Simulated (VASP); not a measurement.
# Nb (P6/mmm) in VASP: single point with PBE

Aim: the single point of Nb with PBE.

All numbers are computed with VASP 6.6.1; they aren't measurements. Logs are shortened: lines on timing, memory, paths and dates and some standing lists are left out, and cuts for length are marked.

## (1) The cell of the first run

The structure is hexagonal, space group P6/mmm (No. 191). The conventional cell has a = 2.864 Å, b = 2.864 Å, c = 2.725 Å, α = 90.00°, β = 90.00°, γ = 120.00°. Within 3.6 Å of Nb (site symmetry 6/mmm) lie 8 Nb at 2.73 to 2.86 Å.

This isn't the form of Nb at room conditions, which is bcc.

## (2) Single point, PBE (19.36 Å³/atom)

Contents of INCAR:

```
SYSTEM = Nb
PREC = Accurate ; ENCUT = 500
EDIFF = 1E-6 ; ISMEAR = -1
SIGMA = 0.05 ; LREAL = .False.
LASPH = .True. ; NELM = 120
ALGO = Normal ; ISIF = 2
LWAVE = .False. ; LCHARG = .True.
GGA = PE ; LELF = .True.
LVHAR = .True. ; NBANDS = 12
GGA_COMPAT = .False.
```

Contents of KPOINTS:

```
regular mesh
0
Gamma
  15 15 14
  0 0 0
```

Contents of POSCAR:

```
Nb
1.0
    2.8642614116      0.0000000000      0.0000000000
   -1.4321307058      2.4805231455      0.0000000000
    0.0000000000      0.0000000000      2.7251649896
Nb
1
Direct
    0.0000000000      0.0000000000      0.0000000000
```

Potentials or basis: VASP PAW PBE potentials, release 64 (Nb_sv).

Launch:

```
$ cat potpaw_PBE.64/Nb_sv/POTCAR > POTCAR
$ mpirun -np 1 vasp_std > vasp.out
```

OUTCAR:

```text
SYSTEM = Nb
   PREC = Accurate
   ENCUT = 500
   EDIFF = 1E-6
   ISMEAR = -1
   LREAL = .False.
   LASPH = .True.
   NELM = 120
   ISIF = 2
   GGA = PE

 ion  position               nearest neighbor table
   1  0.000  0.000  0.000-

  LATTYP: Found a hexagonal cell.
 ALAT       =     2.8642614116
 C/A-ratio  =     0.9514372461

  Lattice vectors:

 A1 = (   2.8642614116,   0.0000000000,   0.0000000000)
 A2 = (  -1.4321307058,   2.4805231455,   0.0000000000)
 A3 = (   0.0000000000,   0.0000000000,   2.7251649896)

Analysis of symmetry for initial positions (statically):
=====================================================================
 Subroutine PRICEL returns:
 Original cell was already a primitive cell.

 Routine SETGRP: Setting up the symmetry group for a
 hexagonal supercell.

 Subroutine GETGRP returns: Found 24 space group operations
 (whereof 24 operations were pure point group operations)
 out of a pool of 24 trial point group operations.

The static configuration has the point symmetry D_6h.

Analysis of symmetry for dynamics (positions and initial velocities):
=====================================================================
 Subroutine PRICEL returns:
 Original cell was already a primitive cell.

 Routine SETGRP: Setting up the symmetry group for a
 hexagonal supercell.

 Subroutine GETGRP returns: Found 24 space group operations
 (whereof 24 operations were pure point group operations)
 out of a pool of 24 trial point group operations.

The dynamic configuration has the point symmetry D_6h.

 Subroutine INISYM returns: Found 24 space group operations
 (whereof 24 operations are pure point group operations),
 and found     1 'primitive' translations

----------------------------------------------------------------------------------------

                                     Primitive cell

  volume of cell :      19.3619

  direct lattice vectors                    reciprocal lattice vectors
     2.864261412  0.000000000  0.000000000     0.349130144  0.201570383  0.000000000
    -1.432130706  2.480523145  0.000000000     0.000000000  0.403140766  0.000000000
     0.000000000  0.000000000  2.725164990     0.000000000  0.000000000  0.366950259

  length of vectors
     2.864261412  2.864261412  2.725164990     0.403140766  0.403140766  0.366950259

  position of ions in fractional coordinates (direct lattice)
     0.000000000  0.000000000  0.000000000

  ion indices of the primitive-cell ions
   primitive index   ion index
                 1           1

[... 81 lines left out ...]
   PSTRESS=    0.0 pullay stress
   NELECT =      13.0000    total number of electrons
   NUPDOWN=      -1.0000    fix difference up-down
   EMIN   =  10.00;   EMAX   =-10.00  energy-range for DOS
   EFERMI =   0.00;   METHOD = LEGACY
   ISMEAR =    -1;   SIGMA  =   0.05  broadening in eV -4-tet -1-fermi 0-gaus
   EFERMI_NEDOS =   21; number of points for ismear=-14 and -15
   IALGO  =     38    algorithm
   IMIX   =      4    mixing-type and parameters
     AMIX     =   0.40;   BMIX     =  1.00
     AMIX_MAG =   1.60;   BMIX_MAG =  1.00
  volume/ion in A,a.u.               =      19.36       130.66
  Fermi-wavevector in a.u.,A,eV,Ry     =   1.433529  2.708976 27.960031  2.055004
  Thomas-Fermi vector in A             =   2.553037
   LORBIT       =      0    0 simple, 1 ext, 2 COOP (PROOUT), +10 PAW based schemes
   GGA     = PE    functional components
   LHFCALC =     F    Hartree Fock is set to
   AEXX    =    0.0000 exact exchange contribution
   IVDW    =     0    specifies the selected vdW correction
   LEPSILON=     F    determine dielectric tensor
   LRPA    =     F    only Hartree local field effects (RPA)
 non-spin polarized calculation
  energy-cutoff  :      500.00
  volume of cell :       19.36
 maximum number of plane-waves:       502
 NGX is ok and might be reduce to    24

 number of electron      12.9999998 magnetization

 Free energy of the ion-electron system (eV)
  ---------------------------------------------------
  ext. energy  EPLUGINS =         0.00000000
  ---------------------------------------------------
  free energy    TOTEN  =        -9.59710685 eV

  energy without entropy =       -9.58661685  energy(sigma->0) =       -9.59186185

 E-fermi :  10.5780     XC(G=0): -12.0682

 val. band max:       10.5756709623   @ k =   0.3333   0.1333   0.4286
 cond. band min:      10.5805872180   @ k =   0.2667   0.1333   0.2143
 fundamental gap:      0.0049162556
 Fermi energy:        10.5780476607

 k-point     1 :       0.0000    0.0000    0.0000
  band No.  band energies     occupation
      1     -44.3340      2.00000
      2     -19.6939      2.00000
      3     -19.6310      2.00000
      4     -19.6310      2.00000
      5       4.5248      2.00000
      6       7.4995      2.00000
      7      10.7280      0.09492
      8      10.7280      0.09492
      9      15.4899      0.00000
     10      15.4899      0.00000
     11      22.6669      0.00000
     12      24.6238      0.00000
[... 331 lines left out ...]
 k-point    24 :       0.4000    0.2000    0.0000
  band No.  band energies     occupation
      1     -44.1094      2.00000
      2     -20.8003      2.00000
      3     -20.2379      2.00000
      4     -19.5288      2.00000
      5       7.9698      2.00000
      6       8.7512      2.00000
      7      10.5136      1.56790
      8      12.6092      0.00000
      9      13.9672      0.00000
     10      17.2655      0.00000
     11      19.5035      0.00000
     12      20.7638      0.00000

 [... further k-points ...]

------------------------ aborting loop because EDIFF is reached ----------------------------------------

  FORCE on cell =-STRESS in cart. coord.  units (eV):
  Direction    XX          YY          ZZ          XY          YZ          ZX
  --------------------------------------------------------------------------------------
  -------------------------------------------------------------------------------------
  Total       -0.0342437     -0.0342437     -0.0299674      0.0000000      0.0000000      0.0000000
  in kB       -2.8336231     -2.8336231     -2.4797687      0.0000000      0.0000000      0.0000000
  external PRESSURE =      -2.7156716 kB  Pullay stress =       0.0000000 kB

 VOLUME and BASIS-vectors are now :
 -----------------------------------------------------------------------------
  energy-cutoff  :      500.00
  volume of cell :       19.36
      direct lattice vectors                 reciprocal lattice vectors
     2.864261412  0.000000000  0.000000000     0.349130144  0.201570383  0.000000000
    -1.432130706  2.480523145  0.000000000     0.000000000  0.403140766  0.000000000
     0.000000000  0.000000000  2.725164990     0.000000000  0.000000000  0.366950259

 POSITION                                       TOTAL-FORCE (eV/Angst)
 -----------------------------------------------------------------------------------
      0.00000      0.00000      0.00000         0.000000      0.000000      0.000000
 -----------------------------------------------------------------------------------
    total drift:                               -0.000000      0.000000      0.000000

  FREE ENERGIE OF THE ION-ELECTRON SYSTEM (eV)
  ---------------------------------------------------
  free  energy   TOTEN  =        -9.5971068521 eV

  energy  without entropy=       -9.5866168475  energy(sigma->0) =       -9.59186185
```

It took 29 s on 1 thread of Intel Xeon (Emerald Rapids), shared host; peak memory 0.17 GiB.

Results:

| Item | Value |
| --- | --- |
| Free energy | -9.5971 eV |
| Pressure | -0.3 GPa |
| Band gap on the k mesh | zero (an odd number of electrons rules out a gap without spin polarisation) |
